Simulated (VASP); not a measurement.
Write the native input for VASP 6.6.1 that does the following.

```
Task                   : single point
Functional             : PBEsol
Potentials or basis    : VASP PAW PBE potentials, release 64 (Ga_d, As)
Cutoff                 : 500 eV
k mesh                 : 10 × 10 × 10
Occupations            : gaussian, width 0.01 eV
Spin                   : no spin polarisation
Dipole correction      : no
Further INCAR settings : ALGO = Normal; EDIFF = 1e-06; NBANDS = 16
```

The structure of GaAs lies in POSCAR:

```
GaAs
1.0
   -0.0144630447      2.8158798708      2.8421878055
    2.8158798708     -0.0144630447      2.8421878055
    2.8014168261      2.8014168261      0.0000000000
Ga As
1 1
Direct
   -0.0007245173     -0.0007245173      0.0007245173
    0.2507245173      0.2507245173      0.2492754827
```

One way to write it, as run:

INCAR

```
PREC = Accurate
ENCUT = 500
EDIFF = 1E-6
ISMEAR = 0
SIGMA = 0.01
LREAL = False
LASPH = True
NELM = 120
ALGO = Normal
ISIF = 2
LWAVE = False
LCHARG = True
GGA = PS
LELF = True
LVHAR = True
NBANDS = 16
GGA_COMPAT = False
```

KPOINTS

```
regular mesh
0
Gamma
  10 10 10
```

Potentials or basis: VASP PAW PBE potentials, release 64 (Ga_d, As).

Launch:

```sh
$ cat potpaw_PBE.64/Ga_d/POTCAR potpaw_PBE.64/As/POTCAR > POTCAR
$ mpirun -np 1 vasp_std > vasp.out
```

It gave:

```yaml
Pressure: 0.5 GPa
Band_gap_on_the_k_mesh: 0.41 eV
```

Caveat: semilocal functionals underestimate gaps, and a narrow one can read as zero; the PAW data sets were made with another functional, which shifts forces and pressure a little.

Wall time 2.9 min on 1 thread of Intel Xeon 8259CL (shared host), peak memory 0.26 GiB.
